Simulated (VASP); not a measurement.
Runs of VASP 6.6.1 on TiO2. The structure is tetragonal, space group I4_1/amd (No. 141). The conventional cell has a = 3.784 Å, b = 3.784 Å, c = 9.515 Å, α = 90.00°, β = 90.00°, γ = 90.00°. Ti (site symmetry -4m2) has 6 O at 1.93 to 1.98 Å within 2.6 Å. Within 2.6 Å of O (site symmetry 2mm) lie 3 Ti at 1.93 to 1.98 Å and 2 O at 2.47 Å. 

```csv
task,level,U,cell,k mesh,cutoff (eV),smearing,gap on the mesh (eV),pressure (GPa),relaxed volume (Å³/atom),largest force (eV/Å)
relaxation of cell and atoms,revPBE+D4,-,relaxed,10 × 10 × 10,600,fermi-dirac 0.05 eV,2.13,0.1,11.39,-
relaxation of cell and atoms,PBEsol+U,Ti d U = 2.0 eV,relaxed,10 × 10 × 10,600,fermi-dirac 0.05 eV,2.30,0.1,11.51,0.01
relaxation of cell and atoms,PBE+D4,-,relaxed,10 × 10 × 10,600,fermi-dirac 0.05 eV,2.11,0.1,11.47,-
single point,RPBE,-,as given,10 × 10 × 10,520,gaussian 0.05 eV,2.16,10.4,-,0.19
relaxation of cell and atoms,PBEsol+D4,-,relaxed,10 × 10 × 10,600,fermi-dirac 0.05 eV,(a),0.0,11.22,-
single point,r2SCAN,-,as given,8 × 8 × 8,520,methfessel-paxton 0.05 eV,2.57,(c),-,0.04
relaxation of cell and atoms,PBEsol+U,Ti d U = 1.0 eV,relaxed,10 × 10 × 10,600,fermi-dirac 0.05 eV,2.20,0.0,(b),-
relaxation of cell and atoms,PBE+D3(BJ),-,relaxed,10 × 10 × 10,600,fermi-dirac 0.05 eV,2.08,0.0,11.46,0.01
```

Alike in all rows: potentials or basis VASP PAW PBE potentials, release 64 (Ti_sv, O); no spin polarisation.

Q: Fill in the values left out.

A: (a) 2.09; (b) 11.43; (c) 1.8.

Caveats: the PAW data sets were made with another functional, which shifts forces and pressure a little (at least some runs); the cell stands under pressure (at least some runs).

A k mesh can miss the band edges.

Wall times with 6 atoms in the input: RPBE single point, 7.5 min; r2SCAN single point, 7.7 min; PBE+D3(BJ) cell relaxation, 13 min; PBEsol+D4 cell relaxation, 20 min; revPBE+D4 cell relaxation, 24 min; PBE+D4 cell relaxation, 24 min; PBEsol+U cell relaxation (2 runs), 39 to 41 min each. They ran on one MPI rank of various AMD EPYC and Intel Xeon processors. Launch command: `mpirun -np 1 vasp_std > vasp.out`. Each time covers all that its run computed. The hosts were shared, so the times are rough.
